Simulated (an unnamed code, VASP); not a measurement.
# Two plane-wave programs on Yb

```
Yb
1.0
    -0.21547    2.61179    2.61179
     2.39632    0.00000    2.39632
     2.61179    2.61179   -0.21547
Yb
1
Direct
  0.00000 0.00000 0.00000
```

Change from the starting cell: engineering shear strain xz -0.1650, normal strain along z +0.0000.

Alike in both runs: task single point; functional PBE; k mesh 14 × 14 × 14; occupations gaussian, width 0.15 eV; no spin polarisation.

```csv
,VASP,unnamed code
version,VASP 6.6.1,unnamed code
potentials or method,"VASP PAW PBE potentials, release 64 (Yb)","scalar-relativistic, plane waves, PAW"
plane-wave cutoff (eV),520,420
valence electrons in the cell,24,24
```

```csv
,VASP,unnamed code,unnamed code less VASP
gap on the k mesh at the Fermi level (eV),none,none,-
pressure (GPa),0.8,0.5,-0.28
"traceless stress, the component that is largest in VASP (GPa)",3.95,3.94,-0.010
```

A gap of «none» marks a metal or a gap that the smearing closes. With one functional, cell and mesh, what is left measures potentials, basis and numerics.

Neither program's run includes spin-orbit coupling.

Cost of the runs:

- unnamed code: 7.6 s of wall time on 2 threads of an Arm Neoverse V1, started by `dft run input.yaml --threads 2 --pin off --max-ram 5120MiB --backend cpu --events-out ev --progress --plain --runs-dir out`.

Each run was timed once on a host shared with other jobs, which can slow it. A run may also have computed things that aren't shown. The unnamed code was a development build. These times show the scale of the cost.
